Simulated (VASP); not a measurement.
Here is a VASP 6.6.1 calculation.

The input INCAR:

```
PREC = Accurate
ENCUT = 500
EDIFF = 1E-6
ISMEAR = 0
SIGMA = 0.01
LREAL = F
LASPH = T
NELM = 120
ALGO = Normal
ISIF = 2
LWAVE = F
LCHARG = T
GGA = PE
LELF = T
LVHAR = T
NBANDS = 15
GGA_COMPAT = F
```

The input KPOINTS:

```
regular mesh
0
Gamma
  4 4 4
```

File POSCAR:

```
CsBr
1.0
    0.0000000000      4.0960543457      4.0960543457
    4.0960543457      0.0000000000      4.0960543457
    4.0960543457      4.0960543457      0.0000000000
Cs Br
1 1
Direct
    0.0000000000      0.0000000000      0.0000000000
    0.2500000000      0.2500000000      0.2500000000
```

Potentials or basis: VASP PAW PBE potentials, release 64 (Cs_sv, Br).

Run with:

```bash
$ cat potpaw_PBE.64/Cs_sv/POTCAR potpaw_PBE.64/Br/POTCAR > POTCAR
$ mpirun -np 1 vasp_std > vasp.out
```

Q: Estimate the band gap on the k mesh.

A: 3.96 eV (least direct gap 4.15 eV).

Q: What does it give for the pressure?

A: 0.0 GPa.

Caveat: the structure was generated, so it needn't be the stable form of CsBr; spin-orbit coupling is left out, which moves the levels of the heavy elements. A k mesh can miss the band edges.

Run time: the PBE single point behind this (2 atoms in its input) needed 19 s on one MPI rank of Intel Xeon Platinum 8375C (Ice Lake). The host was shared, so the time is rough.
